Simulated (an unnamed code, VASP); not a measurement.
## Tl in VASP and in the unnamed code

```
Tl
1.0
     5.41113    0.00000    0.00000
    -2.70557    4.68618    0.00000
     0.00000    0.00000    3.31703
Tl
3
Direct
  0.00000 0.00000 0.00000
  0.33333 0.66667 0.50000
  0.66667 0.33333 0.50000
```

Alike in both runs: task relaxation of cell and atoms; functional RPBE; k mesh 7 × 7 × 10; occupations fermi-dirac, width 0.1 eV; no spin polarisation.

```csv
,VASP,unnamed code
version,VASP 6.6.1,unnamed code
potentials or method,"VASP PAW PBE potentials, release 64 (Tl_d), cutoff 600 eV","plane waves (420 eV) with PAW, scalar-relativistic"
valence electrons in the cell,39,39
```

|  | VASP | unnamed code | unnamed code less VASP |
| --- | --- | --- | --- |
| relaxed volume (Å³/atom) | 34.01 | 34.14 | +0.133 |
| relaxed cell length with the largest relative difference (Å) | 3.538 | 3.547 | +0.0092 |

VASP's potentials were made for PBE, not for RPBE.

Spin-orbit coupling is off throughout. Noted on VASP's run: the volume moved by over 15 %.

How long it took:

- unnamed code: 15 s of wall time on 2 threads of an Intel Xeon Platinum 8259CL (Skylake/Cascade Lake).

Each run was timed once on a host shared with other jobs, which can slow it. The unnamed code's time covers its whole relaxation, of 6 steps. The unnamed code was a development build. These times show the scale of the cost.
